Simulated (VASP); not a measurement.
# Cr (Im-3m) in VASP: a series of runs, part 3 of 3

VASP 6.6.1. Earlier steps stand in the parts before.

## Step 4: Single point, revPBE

INCAR reads:

```
PREC = Accurate
ENCUT = 500
EDIFF = 1E-6
ISMEAR = -1
SIGMA = 0.1
LREAL = F
LASPH = T
NELM = 120
ALGO = Normal
ISIF = 2
LWAVE = F
LCHARG = F
GGA = RE
NBANDS = 12
GGA_COMPAT = F
```

KPOINTS reads:

```
Automatic mesh
0
Gamma
  25 25 25
```

POSCAR reads:

```
Cr
1.0
   -1.4313465308      1.4313465308      1.4313465308
    1.4313465308     -1.4313465308      1.4313465308
    1.4313465308      1.4313465308     -1.4313465308
Cr
1
Direct
    0.0000000000      0.0000000000      0.0000000000
```

Potentials or basis: VASP PAW PBE potentials, release 64 (Cr_pv).

Run with:

```
$ cat potpaw_PBE.64/Cr_pv/POTCAR > POTCAR
$ mpirun -np 1 vasp_std > vasp.out
```

OUTCAR:

```text
PREC = Accurate
   ENCUT = 500
   EDIFF = 1E-6
   ISMEAR = -1
   LREAL = F
   LASPH = T
   NELM = 120
   ISIF = 2
   GGA = RE

 ion  position               nearest neighbor table
   1  0.000  0.000  0.000-

  LATTYP: Found a body centered cubic cell.
 ALAT       =     2.8626930616

  Lattice vectors:

 A1 = (  -1.4313465308,   1.4313465308,   1.4313465308)
 A2 = (   1.4313465308,  -1.4313465308,   1.4313465308)
 A3 = (   1.4313465308,   1.4313465308,  -1.4313465308)

Analysis of symmetry for initial positions (statically):
=====================================================================
 Subroutine PRICEL returns:
 Original cell was already a primitive cell.

 Routine SETGRP: Setting up the symmetry group for a
 body centered cubic supercell.

 Subroutine GETGRP returns: Found 48 space group operations
 (whereof 48 operations were pure point group operations)
 out of a pool of 48 trial point group operations.

The static configuration has the point symmetry O_h .

Analysis of symmetry for dynamics (positions and initial velocities):
=====================================================================
 Subroutine PRICEL returns:
 Original cell was already a primitive cell.

 Routine SETGRP: Setting up the symmetry group for a
 body centered cubic supercell.

 Subroutine GETGRP returns: Found 48 space group operations
 (whereof 48 operations were pure point group operations)
 out of a pool of 48 trial point group operations.

The dynamic configuration has the point symmetry O_h .

 Subroutine INISYM returns: Found 48 space group operations
 (whereof 48 operations are pure point group operations),
 and found     1 'primitive' translations

----------------------------------------------------------------------------------------

                                     Primitive cell

  volume of cell :      11.7299

  direct lattice vectors                    reciprocal lattice vectors
    -1.431346531  1.431346531  1.431346531     0.000000000  0.349321418  0.349321418
     1.431346531 -1.431346531  1.431346531     0.349321418  0.000000000  0.349321418
     1.431346531  1.431346531 -1.431346531     0.349321418  0.349321418  0.000000000

  length of vectors
     2.479164915  2.479164915  2.479164915     0.494015087  0.494015087  0.494015087

  position of ions in fractional coordinates (direct lattice)
     0.000000000  0.000000000  0.000000000

  ion indices of the primitive-cell ions
   primitive index   ion index
                 1           1

----------------------------------------------------------------------------------------

 KPOINTS: Automatic mesh

Automatic generation of k-mesh.
 Grid dimensions read from file:
 generate k-points for:   25   25   25

 Generating k-lattice:

  Cartesian coordinates                     Fractional coordinates (reciprocal lattice)
     0.000000000  0.013972857  0.013972857     0.040000000  0.000000000  0.000000000
     0.013972857  0.000000000  0.013972857     0.000000000  0.040000000  0.000000000
     0.013972857  0.013972857  0.000000000     0.000000000  0.000000000  0.040000000

  Length of vectors
     0.019760603  0.019760603  0.019760603

  Shift w.r.t. Gamma in fractional coordinates (k-lattice)
     0.000000000  0.000000000  0.000000000

 Subroutine IBZKPT returns following result:
 ===========================================

 Found    455 irreducible k-points:

 Following reciprocal coordinates:
            Coordinates               Weight
  0.000000  0.000000  0.000000      1.000000
  0.040000  0.000000  0.000000     12.000000
  0.080000  0.000000  0.000000     12.000000
  0.120000  0.000000  0.000000     12.000000
  0.160000  0.000000  0.000000     12.000000
  0.200000  0.000000  0.000000     12.000000
[... 16 lines left out ...]
  0.400000  0.040000 -0.000000     48.000000
  0.440000  0.040000 -0.000000     48.000000
 [... further k-points ...]
   k-points           NKPTS =    455   k-points in BZ     NKDIM =    455   number of bands    NBANDS=     12
   number of dos      NEDOS =    301   number of ions     NIONS =      1
   total plane-waves  NPLWV =   5832
   dimension x,y,z NGX =    18 NGY =   18 NGZ =   18
   dimension x,y,z NGXF=    36 NGYF=   36 NGZF=   36
   ions per type =               1
   NGX,Y,Z   is equivalent  to a cutoff of  12.07, 12.07, 12.07 a.u.
   NGXF,Y,Z  is equivalent  to a cutoff of  24.14, 24.14, 24.14 a.u.
 SYSTEM =  unknown system
   PREC   = accura    normal or accurate (medium, high low for compatibility)
   ISTART =      0    job   : 0-new  1-cont  2-samecut
   ICHARG =      2    charge: 1-file 2-atom 10-const
   ISPIN  =      1    spin polarized calculation?
   LNONCOLLINEAR =      F non collinear calculations
   LSORBIT =      F    spin-orbit coupling
   LASPH  =      T    aspherical Exc in radial PAW
   ENCUT  =  500.0 eV  36.75 Ry    6.06 a.u.   4.52  4.52  4.52*2*pi/ulx,y,z
   NELM   =    120;   NELMIN=  2; NELMDL= -5     # of ELM steps
   EDIFF  = 0.1E-05   stopping-criterion for ELM
   LREAL  =      F    real-space projection
   EDIFFG = 0.1E-04   stopping-criterion for IOM
   NSW    =      0    number of steps for IOM
   IBRION =     -1    ionic relax: 0-MD 1-quasi-New 2-CG
   NFREE  =      0    steps in history (QN), initial steepest desc. (CG)
   ISIF   =      2    stress and relaxation
   ISYM   =      2    0-nonsym 1-usesym 2-fastsym
   POTIM  = 0.5000    time-step for ionic-motion
   TEBEG  =    0.0;   TEEND  =   0.0 temperature during run
   PSTRESS=    0.0 pullay stress
   NELECT =      12.0000    total number of electrons
   NUPDOWN=      -1.0000    fix difference up-down
   EMIN   =  10.00;   EMAX   =-10.00  energy-range for DOS
   EFERMI =   0.00;   METHOD = LEGACY
   ISMEAR =    -1;   SIGMA  =   0.10  broadening in eV -4-tet -1-fermi 0-gaus
   EFERMI_NEDOS =   21; number of points for ismear=-14 and -15
   IALGO  =     38    algorithm
   IMIX   =      4    mixing-type and parameters
     AMIX     =   0.40;   BMIX     =  1.00
     AMIX_MAG =   1.60;   BMIX_MAG =  1.00
  volume/ion in A,a.u.               =      11.73        79.16
  Fermi-wavevector in a.u.,A,eV,Ry     =   1.649569  3.117233 37.022508  2.721078
  Thomas-Fermi vector in A             =   2.738666
   LORBIT       =      0    0 simple, 1 ext, 2 COOP (PROOUT), +10 PAW based schemes
   GGA     = RE    functional components
   LHFCALC =     F    Hartree Fock is set to
   AEXX    =    0.0000 exact exchange contribution
   IVDW    =     0    specifies the selected vdW correction
   LEPSILON=     F    determine dielectric tensor
   LRPA    =     F    only Hartree local field effects (RPA)
 non-spin polarized calculation
  energy-cutoff  :      500.00
  volume of cell :       11.73
 maximum number of plane-waves:       321
 NGX is ok and might be reduce to    18

 number of electron      11.9999985 magnetization

 Free energy of the ion-electron system (eV)
  ---------------------------------------------------
  ext. energy  EPLUGINS =         0.00000000
  ---------------------------------------------------
  free energy    TOTEN  =        -9.11263067 eV

  energy without entropy =       -9.08744369  energy(sigma->0) =       -9.10003718

 E-fermi :  10.8365     XC(G=0): -13.4998

 val. band max:       10.8330835530   @ k =  -0.3200   0.3200   0.2800
 cond. band min:      10.8392219703   @ k =   0.1200   0.0800   0.0000
 fundamental gap:      0.0061384173
 Fermi energy:        10.8364554323

 k-point     1 :       0.0000    0.0000    0.0000
  band No.  band energies     occupation
      1     -31.9597      2.00000
      2     -31.9597      2.00000
      3     -31.9597      2.00000
      4       3.0285      2.00000
      5       9.9470      1.99973
      6       9.9470      1.99973
      7       9.9470      1.99973
      8      11.9706      0.00002
      9      11.9706      0.00002
     10      17.9751      0.00000
     11      33.0052      0.00000
     12      33.0052      0.00000
[... 331 lines left out ...]
 k-point    24 :       0.4400    0.0400   -0.0000
  band No.  band energies     occupation
      1     -32.8102      2.00000
      2     -32.2333      2.00000
      3     -31.9706      2.00000
      4       6.5273      2.00000
      5       8.4630      2.00000
      6      11.4065      0.00667
      7      11.9631      0.00003
      8      12.4400      0.00000
      9      13.6879      0.00000
     10      17.9637      0.00000
     11      20.8713      0.00000
     12      27.8209      0.00000

 [... further k-points ...]

------------------------ aborting loop because EDIFF is reached ----------------------------------------

  FORCE on cell =-STRESS in cart. coord.  units (eV):
  Direction    XX          YY          ZZ          XY          YZ          ZX
  --------------------------------------------------------------------------------------
  -------------------------------------------------------------------------------------
  Total       -0.0442972     -0.0442972     -0.0442972      0.0000000      0.0000000      0.0000000
  in kB       -6.0505206     -6.0505206     -6.0505206      0.0000000      0.0000000      0.0000000
  external PRESSURE =      -6.0505206 kB  Pullay stress =       0.0000000 kB

 VOLUME and BASIS-vectors are now :
 -----------------------------------------------------------------------------
  energy-cutoff  :      500.00
  volume of cell :       11.73
      direct lattice vectors                 reciprocal lattice vectors
    -1.431346531  1.431346531  1.431346531     0.000000000  0.349321418  0.349321418
     1.431346531 -1.431346531  1.431346531     0.349321418  0.000000000  0.349321418
     1.431346531  1.431346531 -1.431346531     0.349321418  0.349321418  0.000000000

 POSITION                                       TOTAL-FORCE (eV/Angst)
 -----------------------------------------------------------------------------------
      0.00000      0.00000      0.00000        -0.000000      0.000000      0.000000
 -----------------------------------------------------------------------------------
    total drift:                                0.000000      0.000000      0.000000

  FREE ENERGIE OF THE ION-ELECTRON SYSTEM (eV)
  ---------------------------------------------------
  free  energy   TOTEN  =        -9.1126306687 eV

  energy  without entropy=       -9.0874436875  energy(sigma->0) =       -9.10003718
```

OSZICAR:

```text
N       E                     dE             d eps       ncg     rms          rms(c)
DAV:   1     0.774280465691E+02    0.77428E+02   -0.69391E+03 11032   0.116E+03
DAV:   2    -0.957907722212E+01   -0.87007E+02   -0.83910E+02 11192   0.291E+02
DAV:   3    -0.107485225360E+02   -0.11694E+01   -0.11634E+01 12080   0.403E+01
DAV:   4    -0.107548071118E+02   -0.62846E-02   -0.62844E-02 11704   0.296E+00
DAV:   5    -0.107548853617E+02   -0.78250E-04   -0.78250E-04 11908   0.303E-01    0.125E+01
DAV:   6    -0.913582462622E+01    0.16191E+01   -0.43861E+00 11460   0.352E+01    0.202E+00
DAV:   7    -0.912137187803E+01    0.14453E-01   -0.53806E-02 11240   0.314E+00    0.107E+00
DAV:   8    -0.911272438586E+01    0.86475E-02   -0.28675E-03 11868   0.836E-01    0.154E-01
DAV:   9    -0.911263660237E+01    0.87783E-04   -0.61535E-04 11172   0.391E-01    0.503E-02
DAV:  10    -0.911263675188E+01   -0.14951E-06   -0.13338E-05 11468   0.516E-02    0.963E-03
DAV:  11    -0.911263068354E+01    0.60683E-05   -0.61317E-07  6224   0.123E-02    0.146E-03
DAV:  12    -0.911263066866E+01    0.14872E-07   -0.34300E-08  5564   0.283E-03
   1 F= -.91126307E+01 E0= -.91000372E+01  d E =-.251870E-01
```

stdout:

```text
POSCAR found type information on POSCAR Cr
 POSCAR found :  1 types and       1 ions
 scaLAPACK will be used
 -----------------------------------------------------------------------------
|                                                                             |
|                                                                             |
|     You enforced a specific xc type in the INCAR file but a different       |
|     I HOPE YOU KNOW WHAT YOU ARE DOING!                                     |
|                                                                             |
 -----------------------------------------------------------------------------

 LDA part: xc-table for (Slater+PW92), standard interpolation
 POSCAR, INCAR and KPOINTS ok, starting setup
 FFT: planning ... GRIDC
 FFT: planning ... GRID_SOFT
 FFT: planning ... GRID
 WAVECAR not read
 entering main loop
```

Run time: 44 s. Hardware: 1 thread of Intel Xeon (Emerald Rapids), shared host; peak memory 0.17 GiB.

What came out:

```
Free energy            : -9.1126 eV
Pressure               : -0.6 GPa
Band gap on the k mesh : zero (bands 6 and 7 overlap by 3.23 eV)
```

Levels at points of the mesh, in eV from the Fermi level:
| k point | band 3 | band 4 | band 5 | band 6 | band 7 | band 8 | band 9 | band 10 |
| --- | --- | --- | --- | --- | --- | --- | --- | --- |
| (0.00, 0.00, 0.00) | -42.80 | -7.81 | -0.89 | -0.89 | -0.89 | 1.13 | 1.13 | 7.14 |

Caveat: the PAW data sets were made with another functional, which shifts forces and pressure a little; the run has no spin polarisation.

## Step 5: Single point, revPBE (10.32 Å³/atom)

This run uses another cell than the first one, of 10.32 Å³/atom.

INCAR reads:

```
  ALGO = Normal
  EDIFF = 1E-6
  ENCUT = 500
  GGA = RE
  GGA_COMPAT = F
  ISIF = 2
  ISMEAR = -1
  LASPH = T
  LCHARG = F
  LREAL = F
  LWAVE = F
  NBANDS = 12
  NELM = 120
  PREC = Accurate
  SIGMA = 0.1
```

KPOINTS reads:

```
k-points
0
Gamma
  25 25 25
```

POSCAR reads:

```
Cr
1.0
   -1.3716364380      1.3716364380      1.3716364380
    1.3716364380     -1.3716364380      1.3716364380
    1.3716364380      1.3716364380     -1.3716364380
Cr
1
Direct
    0.0000000000      0.0000000000      0.0000000000
```

Run with:

```
$ cat potpaw_PBE.64/Cr_pv/POTCAR > POTCAR
$ mpirun -np 1 vasp_std > vasp.out
```

Wall time 44 s (1 thread of Intel Xeon 8481C, shared host); peak memory 0.16 GiB.

Results (log left out):

| Property | Result |
| --- | --- |
| Free energy | -8.9540 eV |
| Pressure | 40.5 GPa |
| Band gap on the k mesh | zero (bands 6 and 7 overlap by 3.87 eV) |

Levels at points of the mesh, in eV from the Fermi level:
```csv
k point,band 2,band 3,band 4,band 5,band 6,band 7,band 8,band 9,band 10,band 11
"(0.00, 0.00, 0.00)",-42.62,-42.62,-8.26,-1.09,-1.09,-1.08,1.30,1.30,7.20,23.15
```

Caveat: the cell stands under pressure; the PAW data sets were made with another functional, which shifts forces and pressure a little; the run has no spin polarisation.

## Step 6: Overview

| cell | gap on the mesh (eV) | pressure (GPa) |
| --- | --- | --- |
| a = 2.479 Å, angles 109.5°, 1 atom | none | -0.6 |
| a = 2.446 Å, angles 109.5°, 1 atom | none | 10.3 |
| a = 2.376 Å, angles 109.5°, 1 atom | none | 40.5 |

Alike in all rows: task single point; level revPBE; potentials or basis VASP PAW PBE potentials, release 64 (Cr_pv); no spin polarisation; k mesh 25 × 25 × 25; cutoff (eV) 500; smearing fermi-dirac 0.1 eV.

Caveats: the PAW data sets were made with another functional, which shifts forces and pressure a little; the run has no spin polarisation; the cell stands under pressure (at least some runs).

Total energies depend on the potentials used, so only differences within one code and one set of settings carry meaning.
